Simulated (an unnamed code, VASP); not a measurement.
# WSe2 in VASP and in the unnamed code

```xyz
3
Lattice="3.3179 0.0000 0.0000 -1.6589 2.8733 0.0000 0.0000 0.0000 16.3252" Properties=species:S:1:pos:R:3 pbc="T T T"
W     0.0000    0.0000    8.1626
Se    0.0000    1.9156    9.8257
Se    0.0000    1.9156    6.4995
```

Alike in both runs: task single point; functional PBE; k mesh 24 × 24 × 1; occupations gaussian, width 0.05 eV; no spin polarisation.

|  | VASP | unnamed code |
| --- | --- | --- |
| version | VASP 6.6.1 | unnamed code |
| potentials or method | VASP PAW PBE potentials, release 64 (W_sv, Se) | scalar-relativistic, plane waves, PAW |
| plane-wave cutoff (eV) | 520 | 420 |
| valence electrons in the cell | 26 | 46 |

```csv
,VASP,unnamed code,unnamed code less VASP
gap on the k mesh at the Fermi level (eV),1.52,1.53,+0.003
rms of the force components (eV/Å),0.153,0.131,-0.0220
```

Atom by atom the forces differ by 0.022 eV/Å (rms over components). VASP's potentials hold 26 valence electrons a cell and the unnamed code's 46, so a difference there can come from the potentials and not from the codes.

Spin-orbit coupling is off throughout.

Time and hardware:

- unnamed code: 42 s of wall time on 2 threads of an Intel Xeon 6975P-C (Granite Rapids), started by `dft run input.yaml --threads 2 --pin off --max-ram 5120MiB --backend cpu --events-out ev --progress --plain --runs-dir out`.

Each run was timed once on a shared host, so it is rough. A run may also have computed things that aren't shown. The unnamed code was a development build. These times show the scale of the cost.
